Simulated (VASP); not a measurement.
Write the native input for VASP 6.6.1 that does the following.

```yaml
Task: relaxation of cell and atoms
Functional: PBE
Potentials_or_basis: VASP PAW PBE potentials, release 64 (Na_pv, Sc_sv)
Cutoff: 600 eV
k_mesh: 14 × 14 × 14
Occupations: gaussian, width 0.1 eV
Spin: no spin polarisation
Dipole_correction: no
Further_INCAR_settings: ALGO = Normal; EDIFF = 1e-07; IBRION = 2; EDIFFG = -0.01; NSW = 100; ISIF = 3
```

The structure of NaSc lies in POSCAR:

```
NaSc
1.0
    3.8025788947      0.0000000000      0.0000000000
    0.0000000000      3.8025788947      0.0000000000
    0.0000000000      0.0000000000      3.8025788947
Na Sc
1 1
Direct
    0.0000000000      0.0000000000      0.0000000000
    0.5000000000      0.5000000000      0.5000000000
```

These files were run (other wordings do the same):

INCAR

```
PREC     = Accurate       # precision mode
ENCUT    = 600            # plane-wave cutoff, eV
EDIFF    = 1E-7           # SCF threshold, eV
ISMEAR   = 0              # smearing method
SIGMA    = 0.1            # smearing width, eV
LREAL    = False          # projectors in reciprocal space
LASPH    = True           # aspherical terms in the spheres
NELM     = 60             # most SCF steps
ALGO     = Normal         # electronic algorithm
ISIF     = 3              # what is computed and relaxed
LWAVE    = False          # write WAVECAR
LCHARG   = False          # write CHGCAR
GGA      = PE             # functional
IBRION   = 2              # ionic algorithm
NSW      = 100            # ionic steps
EDIFFG   = -0.01          # ionic threshold
```

KPOINTS

```
Automatic mesh
0
Gamma
  14 14 14
```

Potentials or basis: VASP PAW PBE potentials, release 64 (Na_pv, Sc_sv).

Launch:

```sh
$ cat potpaw_PBE.64/Na_pv/POTCAR potpaw_PBE.64/Sc_sv/POTCAR > POTCAR
$ mpirun -np 1 vasp_std > vasp.out
```

It gave:

```
Relaxed volume                        : 27.88 Å³/atom
Relaxed cell                          : a = 3.821 Å, b = 3.821 Å, c = 3.821 Å, α = 90.00°, β = 90.00°, γ = 90.00°
Space group after relaxing (to 0.1 Å) : Pm-3m (No. 221)
Energy gained by relaxing             : 0.5 meV/atom
Ionic steps                           : 3
Pressure after relaxing               : 0.0 GPa
Band gap on the k mesh                : zero (bands 9 and 10 overlap by 0.46 eV)
```

Run time: 3.9 min on 1 thread of Intel Xeon 8259CL, with other jobs on the host, peak memory 0.26 GiB.
